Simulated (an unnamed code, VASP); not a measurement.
## One calculation of Yb, two programs

File POSCAR:

```
Yb
1.0
    0.0000000000      2.6096620394      2.6096620394
    2.6096620394      0.0000000000      2.6096620394
    2.6096620394      2.6096620394      0.0000000000
Yb
1
Direct
    0.0000000000      0.0000000000      0.0000000000
```

File INCAR.step1:

```
SYSTEM = Yb
  PREC = Accurate
  ENCUT = 520
  ISMEAR = 1
  SIGMA = 0.1
  LREAL = .FALSE.
  LASPH = .TRUE.
  NELM = 60
  NBANDS = 18
  GGA = PE
  ALGO = Normal
  EDIFF = 1E-4
  LWAVE = .TRUE.
  LCHARG = .FALSE.
```

The input INCAR.step2:

```
SYSTEM = Yb
  PREC = Accurate
  ENCUT = 520
  EDIFF = 1E-6
  ISMEAR = 1
  SIGMA = 0.1
  LREAL = .FALSE.
  LASPH = .TRUE.
  NELM = 60
  ALGO = Normal
  ISIF = 2
  LWAVE = .FALSE.
  LCHARG = .FALSE.
  METAGGA = R2SCAN
  LMIXTAU = .TRUE.
  NBANDS = 18
  ISTART = 1
```

File KPOINTS:

```
Automatic mesh
0
G
  10 10 10
  0 0 0
```

Input for the unnamed code:

```yaml
crystal:
  lattice:
    - [0.0, 2.6096620394, 2.6096620394]
    - [2.6096620394, 0.0, 2.6096620394]
    - [2.6096620394, 2.6096620394, 0.0]
  atoms:
    - { symbol: Yb, position: [0.0, 0.0, 0.0] }
hamiltonian:
  xc: r2scan
  pseudopotentials:
    kind: paw
    paw:
      Yb: "pseudopotentials/Yb.paw"
basis:
  ecutwfc: 500
  fft_grid_basis: typed
kpoints:
  mp_grid: { grid: [10, 10, 10], shift: [0, 0, 0] }
magnetization:
  spin_polarized: false
scf:
  occupations: { method: cold, width: 0.1 }
  lower_state_search: "off"
output:
  stress: true
```

Alike in both runs: task single point; functional r2SCAN; k mesh 10 × 10 × 10; no spin polarisation.

```csv
,VASP,unnamed code
version,VASP 6.6.1,unnamed code
potentials or method,"VASP PAW PBE potentials, release 64 (Yb)","plane waves (500 eV) with PAW, scalar-relativistic"
plane-wave cutoff (eV),520,500
occupations,"methfessel-paxton of order 1, width 0.1 eV","cold, width 0.1 eV"
valence electrons in the cell,24,24
```

|  | VASP | unnamed code | unnamed code less VASP |
| --- | --- | --- | --- |
| pressure (GPa) | -0.3 | -0.3 | +0.02 |

VASP's potentials were made for PBE, not for r2SCAN.

Spin-orbit coupling is off throughout.

Time and hardware:

- unnamed code: 6.2 s of wall time on 2 threads of an Arm Neoverse V2, started by `dft run input.yaml --threads 2 --pin off --max-ram 5120MiB --backend cpu --events-out ev --progress --plain --runs-dir out`.

Each run was timed once on a shared host, so it is rough. A time includes anything else that the run computed. The unnamed code was a development build. These times show the scale of the cost.
